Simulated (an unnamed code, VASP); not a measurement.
ZrO2 in VASP and in the unnamed code

Contents of POSCAR:

```
ZrO2
1.0
    0.0000000000      2.5350000000      2.5350000000
    2.5350000000      0.0000000000      2.5350000000
    2.5350000000      2.5350000000      0.0000000000
Zr O
1 2
Direct
    0.0000000000      0.0000000000      0.0000000000
    0.2500000000      0.2500000000      0.2500000000
    0.7500000000      0.7500000000      0.7500000000
```

File INCAR.step1:

```
PREC = Accurate
ENCUT = 520
EDIFF = 1E-5
ISMEAR = 0
SIGMA = 0.01
LREAL = F
LASPH = T
NELM = 120
ALGO = Normal
ISIF = 2
LWAVE = T
LCHARG = F
GGA = PE
NBANDS = 19
GGA_COMPAT = F
```

Contents of INCAR.step2:

```
PREC = Accurate
ENCUT = 520
EDIFF = 1E-6
ISMEAR = 0
SIGMA = 0.01
LREAL = F
LASPH = T
NELM = 120
ALGO = Normal
ISIF = 2
LWAVE = F
LCHARG = F
GGA = PE
LHFCALC = T
AEXX = 0.2
PRECFOCK = Normal
ISTART = 1
NBANDS = 19
GGA_COMPAT = F
```

File KPOINTS:

```
regular mesh
0
Gamma
  4 4 4
```

Input for the unnamed code:

```yaml
crystal:
  lattice:
    - [0.0, 2.535, 2.535]
    - [2.535, 0.0, 2.535]
    - [2.535, 2.535, 0.0]
  atoms:
    - { symbol: Zr, position: [0.0, 0.0, 0.0] }
    - { symbol: O, position: [0.25, 0.25, 0.25] }
    - { symbol: O, position: [0.75, 0.75, 0.75] }
basis:
  ecutwfc: 420.0
kpoints:
  mp_grid:
    grid: [4, 4, 4]
hamiltonian:
  xc:
    exchange: pbe
    correlation: pbe
    exx:
      coeff: 0.2
scf:
  occupations:
    method: fixed
output:
  eigenvalues: true
```

Alike in both runs: task single point; functional PBE-based global hybrid with a share of 0.2 of exact exchange; k mesh 4 × 4 × 4; no spin polarisation.

```csv
,VASP,unnamed code
version,VASP 6.6.1,unnamed code
potentials or method,"VASP PAW PBE potentials, release 64 (Zr_sv, O), cutoff 520 eV","plane waves, PAW"
occupations,"gaussian, width 0.01 eV",fixed
valence electrons in the cell,24,24
```

VASP gave:

| Quantity | Value |
| --- | --- |
| gap on the k mesh at the Fermi level (eV) | 5.30 |

Problem. Estimate the unnamed code's values.

Solution. gap on the k mesh at the Fermi level (eV): 5.28.

VASP's potentials were made for PBE, not for PBE-based global hybrid.

The k mesh is coarse, so the values compare programs but aren't converged.
